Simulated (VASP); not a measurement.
**Sb3Pt: relaxation of cell and atoms with PBE**

Crystal: Sb3Pt.

```xyz
4
Lattice="0.0000 3.7558 3.7558 3.7558 0.0000 3.7558 3.7558 3.7558 0.0000" Properties=species:S:1:pos:R:3 pbc="T T T"
Sb    1.8779    1.8779    1.8779
Sb    5.6338    5.6338    5.6338
Sb    0.0000    0.0000    0.0000
Pt    3.7558    3.7558    3.7558
```

The cell was generated, and may not be a known phase.

```json
{
 "Program": "VASP 6.6.1",
 "Task": "relaxation of cell and atoms",
 "Functional": "PBE",
 "Potentials or basis": "VASP PAW PBE potentials, release 64 (Sb, Pt)",
 "Cutoff": "500 eV",
 "k mesh": "4 × 4 × 4",
 "Occupations": "gaussian, width 0.1 eV",
 "Spin": "no spin polarisation",
 "Dipole correction": "no",
 "Further INCAR settings": "ALGO = Normal; EDIFF = 1e-07; IBRION = 2; EDIFFG = -0.04; NSW = 90; ISIF = 3"
}
```

```
Relaxed volume                        : 23.45 Å³/atom
Relaxed cell                          : a = 5.100 Å, b = 5.100 Å, c = 5.100 Å, α = 60.00°, β = 60.00°, γ = 60.00°
Space group after relaxing (to 0.1 Å) : Fm-3m (No. 225)
Energy gained by relaxing             : 83.7 meV/atom
Ionic steps                           : 3
Pressure after relaxing               : -0.1 GPa
Band gap on the k mesh                : zero (an odd number of electrons rules out a gap without spin polarisation)
```

The path:
```tsv
step	energy change (eV)	largest force (eV/Å)	pressure (GPa)	volume (Å³)
1	0.0000	0.0000	-7.78	105.96
2	-0.2053	0.0000	7.01	87.43
3	-0.3347	0.0000	-0.05	93.80
```

Final structure:
```
Sb Pt
1.0
     0.00000    3.60626    3.60626
     3.60626    0.00000    3.60626
     3.60626    3.60626    0.00000
Sb Pt
3 1
Cartesian
  1.8031 1.8031 1.8031
  5.4094 5.4094 5.4094
  0.0000 0.0000 0.0000
  3.6063 3.6063 3.6063
```

Levels at points of the mesh, in eV from the Fermi level:
| k point | band 9 | band 10 | band 11 | band 12 | band 13 | band 14 | band 15 | band 16 |
| --- | --- | --- | --- | --- | --- | --- | --- | --- |
| (0.00, 0.00, 0.00) | -2.63 | -2.63 | -2.63 | 0.04 | 0.04 | 0.04 | 0.49 | 0.49 |
| (0.50, 0.00, 0.00) | -2.36 | -2.36 | -1.50 | -0.99 | -0.99 | 0.66 | 1.49 | 3.59 |
| (0.50, 0.50, 0.00) | -2.47 | -2.17 | -1.67 | 1.08 | 1.98 | 1.98 | 2.23 | 2.75 |

It took 73 s on 1 thread of Intel(R) Xeon(R) Processor (Emerald Rapids), on a shared host, peak memory 0.24 GiB.

Caveat: the k points lie up to 0.38 Å⁻¹ apart in the final cell, too coarse for converged energies and pressures of a metal; spin-orbit coupling is left out, which moves the levels of the heavy elements; an odd number of electrons without spin polarisation forces a metal; a magnetic or distorted state may lie lower.
